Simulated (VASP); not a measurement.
# C: single point with PBE

The system is C.

```
C
1.0
     2.52048    0.00000    0.00000
    -1.26024    2.18280    0.00000
     0.00000    0.00000   12.42901
C
12
Cartesian
  1.2602 0.7276 4.4112
  0.0000 1.4552 10.6257
  1.2602 0.7276 1.8033
  0.0000 1.4552 8.0178
  1.2602 0.7276 5.9564
  0.0000 1.4552 12.1709
  1.2602 0.7276 0.2581
  0.0000 1.4552 6.4726
  0.0000 0.0000 10.1066
  0.0000 0.0000 3.8920
  0.0000 0.0000 8.5370
  0.0000 0.0000 2.3225
```

```json
{"Program": "VASP 6.6.1", "Task": "single point", "Functional": "PBE", "Potentials or basis": "VASP PAW PBE potentials, release 64 (C)", "Cutoff": "520 eV", "k mesh": "12 × 12 × 3", "Occupations": "fermi-dirac, width 0.05 eV", "Spin": "no spin polarisation", "Dipole correction": "no", "Further INCAR settings": "ALGO = Normal; EDIFF = 1e-07; NBANDS = 36"}
```

| Property | Result |
| --- | --- |
| Pressure | 0.7 GPa |
| Largest force | 0.005 eV/Å |
| Band gap on the k mesh | 4.44 eV (least direct gap 5.38 eV) |

Forces in eV/Å, atoms in the order of the input:
```
C    0.000  0.000 -0.001
C    0.000  0.000 -0.001
C    0.000  0.000  0.001
C    0.000  0.000  0.001
C    0.000  0.000  0.000
C    0.000  0.000  0.000
C    0.000  0.000  0.000
C    0.000  0.000  0.000
C    0.000  0.000 -0.005
C    0.000  0.000 -0.005
C    0.000  0.000  0.005
C    0.000  0.000  0.005
```

Levels at points of the mesh, in eV from the valence-band top:
| k point | band 22 | band 23 | band 24 | band 25 | band 26 | band 27 |
| --- | --- | --- | --- | --- | --- | --- |
| (0.00, 0.00, 0.00) | -0.15 | 0.00 | 0.00 | 5.38 | 5.38 | 5.50 |
| (0.50, 0.00, 0.00) | -4.01 | -3.60 | -2.90 | 4.61 | 5.21 | 5.27 |

Wall time 72 s on 1 thread of AMD EPYC 7R13 Processor (Zen 3), on a shared host, peak memory 0.18 GiB.

A k mesh can miss the band edges. A hybrid or GW would open this gap; PBE tends to underestimate it.
